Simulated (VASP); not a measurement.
## TePb2S: single point with LDA

Crystal: TePb2S.

```
Te Pb S
1.0
     2.22198    1.28286    7.25989
    -2.22198    1.28286    7.25989
     0.00000   -2.56572    7.25989
Te Pb S
1 2 1
Direct
  0.50000 0.50000 0.50000
  0.74171 0.74171 0.74171
  0.25829 0.25829 0.25829
  0.00000 0.00000 0.00000
```

```json
{"Program": "VASP 6.6.1", "Task": "single point", "Functional": "LDA", "Potentials or basis": "VASP PAW LDA potentials, release 64 (Te, Pb_d, S)", "Cutoff": "500 eV", "k mesh": "5 × 5 × 5", "Occupations": "gaussian, width 0.01 eV", "Spin": "no spin polarisation", "Dipole correction": "no", "Further INCAR settings": "ALGO = Normal; EDIFF = 1e-06; NBANDS = 28"}
```

* Pressure: -4.0 GPa
* Largest force: 0.028 eV/Å
* Band gap on the k mesh: 0.63 eV

Forces in eV/Å, atoms in the order of the input:
```
Te   0.000  0.000  0.000
Pb   0.000  0.000 -0.028
Pb   0.000  0.000  0.028
S    0.000  0.000  0.000
```

Levels at points of the mesh, in eV from the valence-band top:
```tsv
k point	band 18	band 19	band 20	band 21	band 22	band 23
(0.00, 0.00, 0.00)	-0.62	-0.62	0.00	0.63	1.60	1.60
```

Run time: 100 s on 1 thread of Intel Xeon 8481C (shared host), peak memory 0.35 GiB.

Caveat: the cell stands under tension; spin-orbit coupling is left out, which moves the levels of the heavy elements. A k mesh can miss the band edges.
